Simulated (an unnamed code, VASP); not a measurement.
**MoS2: VASP beside the unnamed code**

INCAR

```
PREC = Accurate
ENCUT = 520
EDIFF = 1E-8
ISMEAR = -1
SIGMA = 0.03
LREAL = False
LASPH = True
NELM = 60
ALGO = Normal
ISIF = 2
LWAVE = False
LCHARG = False
GGA = CA
LEFG = True
NBANDS = 35
```

File KPOINTS:

```
Automatic mesh
0
Gamma
  10 10 3
```

Contents of POSCAR:

```
MoS2
1.0
    3.1397861865      0.0000000000      0.0000000000
   -1.5698930933      2.7191346000      0.0000000000
    0.0000000000      0.0000000000     12.2124807351
Mo S
2 4
Direct
    0.3333333333      0.6666666667      0.2500000000
    0.6666666667      0.3333333333      0.7500000000
    0.3333333333      0.6666666667      0.6275000000
    0.6666666667      0.3333333333      0.1275000000
    0.3333333333      0.6666666667      0.8725000000
    0.6666666667      0.3333333333      0.3725000000
```

Input for the unnamed code:

```yaml
crystal:
  lattice:
    - [3.1397861865, 0.0, 0.0]
    - [-1.5698930933, 2.7191346, 0.0]
    - [0.0, 0.0, 12.2124807351]
  atoms:
    - { symbol: Mo, position: [0.3333333333, 0.6666666667, 0.25] }
    - { symbol: Mo, position: [0.6666666667, 0.3333333333, 0.75] }
    - { symbol: S, position: [0.3333333333, 0.6666666667, 0.6275] }
    - { symbol: S, position: [0.6666666667, 0.3333333333, 0.1275] }
    - { symbol: S, position: [0.3333333333, 0.6666666667, 0.8725] }
    - { symbol: S, position: [0.6666666667, 0.3333333333, 0.3725] }
kpoints:
  mp_grid: { grid: [10, 10, 3] }
scf:
  occupations: { method: fermi_dirac, width: 0.03 }
hamiltonian:
  xc: lda
  pseudopotentials: { kind: paw }
output:
  forces: true
  stress: true
  eigenvalues: true
  efg: { contact_densities: true }
  write_density: true
  write_potential: true
  elf: true
  volumetric_format: npy
```

Change from the starting cell: volume scaled by 0.98, PAW files.

Alike in both runs: task electric field gradients; functional LDA; k mesh 10 × 10 × 3; occupations fermi-dirac, width 0.03 eV; no spin polarisation.

|  | VASP | unnamed code |
| --- | --- | --- |
| version | VASP 6.6.1 | unnamed code |
| potentials or method | VASP PAW LDA potentials, release 64 (Mo_sv, S) | PAW with the unnamed code's default frozen-core files, scalar-relativistic |
| plane-wave cutoff (eV) | 520 | 420 |
| valence electrons in the cell | 52 | 52 |

|  | VASP | unnamed code | unnamed code less VASP |
| --- | --- | --- | --- |
| pressure (GPa) | 4.6 | 4.5 | -0.11 |
| traceless stress, the component that is largest in VASP (GPa) | 4.88 | 4.93 | +0.048 |
| rms of the force components (eV/Å) | 0.539 | 0.533 | -0.0062 |
| size of Vzz on the site where it differs most (V/Å²) | 99.2 | 94.9 | -4.30 |

LDA's correlation is that of Perdew and Zunger in VASP and of Perdew and Wang (1992) in the unnamed code. Atom by atom the forces differ by 0.006 eV/Å (rms over components).

Cost of the runs:

|  | VASP | unnamed code |
| --- | --- | --- |
| wall time | not given | 4.2 s |
| run on | 1 core | 2 threads |
| processor | Intel Xeon Platinum 8488C (Sapphire Rapids) | Arm Neoverse V1 |
| launch command | `mpirun -np 1 vasp_std > vasp.out` | `dft run input.yaml --threads 2 --pin off --max-ram 8192MiB --backend cpu --events-out ev --progress --plain --runs-dir out` |

Each time is that of a single run on a host shared with other jobs, which can slow it. A run may also have computed things that aren't shown. The unnamed code was a development build. These times show the scale of the cost.
